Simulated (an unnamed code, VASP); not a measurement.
**Two plane-wave programs on HfSi2**

POSCAR

```
HfSi2
1.0
    3.6597919922      0.0000000000      0.0000000000
    0.0000000000      3.6825349252      0.0000000000
    0.0000000000      0.0000000000     28.0079004132
Si Hf
8 4
Direct
    0.7500000000      0.0000000000      0.2677815862
    0.2500000000      0.0000000000      0.3696042041
    0.7500000000      0.5000000000      0.3698978676
    0.2500000000      0.5000000000      0.4717204855
    0.7500000000      0.5000000000      0.5282795145
    0.2500000000      0.5000000000      0.6301021324
    0.7500000000      0.0000000000      0.6303957959
    0.2500000000      0.0000000000      0.7322184138
    0.2500000000      0.5000000000      0.2944477347
    0.7500000000      0.0000000000      0.4450543370
    0.2500000000      0.0000000000      0.5549456630
    0.7500000000      0.5000000000      0.7055522653
```

INCAR.step1

```
SYSTEM = HfSi2
PREC = Accurate
ENCUT = 440
ISMEAR = 0
SIGMA = 0.1
LREAL = .FALSE.
LASPH = .TRUE.
NELM = 120
LDIPOL = .TRUE.
IDIPOL = 3
DIPOL = 0.5 0.5 0.500
NBANDS = 48
GGA = PE
ALGO = Normal
EDIFF = 1E-5
LWAVE = .TRUE.
LCHARG = .FALSE.
GGA_COMPAT = .FALSE.
NELMDL = -8
```

The input INCAR.step2:

```
SYSTEM = HfSi2
PREC = Accurate
ENCUT = 440
EDIFF = 1E-6
ISMEAR = 0
SIGMA = 0.1
LREAL = .FALSE.
LASPH = .TRUE.
NELM = 120
ALGO = Normal
ISIF = 2
LWAVE = .FALSE.
LCHARG = .FALSE.
LDIPOL = .TRUE.
IDIPOL = 3
DIPOL = 0.5 0.5 0.500
METAGGA = R2SCAN
LMIXTAU = .TRUE.
NBANDS = 48
ISTART = 1
GGA_COMPAT = .FALSE.
```

The input KPOINTS:

```
regular mesh
0
G
  10 10 1
  0 0 0
```

Input for the unnamed code:

```yaml
crystal:
  lattice:
    - [3.6597919922, 0.0, 0.0]
    - [0.0, 3.6825349252, 0.0]
    - [0.0, 0.0, 28.0079004132]
  atoms:
    - { symbol: Si, position: [0.75, 0.0, 0.2677815862] }
    - { symbol: Hf, position: [0.25, 0.5, 0.2944477347] }
    - { symbol: Si, position: [0.25, 0.0, 0.3696042041] }
    - { symbol: Si, position: [0.75, 0.5, 0.3698978676] }
    - { symbol: Hf, position: [0.75, 0.0, 0.445054337] }
    - { symbol: Si, position: [0.25, 0.5, 0.4717204855] }
    - { symbol: Si, position: [0.75, 0.5, 0.5282795145] }
    - { symbol: Hf, position: [0.25, 0.0, 0.554945663] }
    - { symbol: Si, position: [0.25, 0.5, 0.6301021324] }
    - { symbol: Si, position: [0.75, 0.0, 0.6303957959] }
    - { symbol: Hf, position: [0.75, 0.5, 0.7055522653] }
    - { symbol: Si, position: [0.25, 0.0, 0.7322184138] }
basis:
  ecutwfc: 500
kpoints:
  mp_grid: { grid: [10, 10, 1] }
hamiltonian:
  xc: r2scan
scf:
  occupations: { method: gaussian, width: 0.1 }
output:
  forces: true
  stress: true
  eigenvalues: true
  write_density: true
  write_potential: true
  elf: true
  volumetric_format: npy
efield:
  axis: 3
  dipole_correction: true
  ramp_width: 0.04
```

Alike in both runs: task single point; functional r2SCAN; k mesh 10 × 10 × 1; occupations gaussian, width 0.1 eV; no spin polarisation.

|  | VASP | unnamed code |
| --- | --- | --- |
| version | VASP 6.6.1 | unnamed code |
| potentials or method | VASP PAW PBE potentials, release 64 (Si, Hf_pv) | scalar-relativistic, plane waves, PAW |
| plane-wave cutoff (eV) | 440 | 500 |
| valence electrons in the cell | 72 | 136 |

```csv
,VASP,unnamed code,unnamed code less VASP
gap on the k mesh at the Fermi level (eV),none,none,-
rms of the force components (eV/Å),0.177,0.177,-0.0007
```

VASP's potentials were made for PBE, not for r2SCAN. A gap of «none» marks a metal or a gap that the smearing closes. VASP's potentials hold 72 valence electrons a cell and the unnamed code's 136, so a difference there can come from the potentials and not from the codes. The unnamed code's warnings: xc potential rough in thin density.

Spin-orbit coupling is off throughout.

Run times:

- unnamed code: 181 s of wall time on 1 thread of an Intel Xeon 6975P-C (Granite Rapids), started by `dft run input.yaml --threads 1 --pin off --max-ram 2560MiB --backend cpu --events-out ev --progress --plain --runs-dir out`.

Each time is that of a single run on a host shared with other jobs, which can slow it. A run may also have computed things that aren't shown. The unnamed code was a development build.
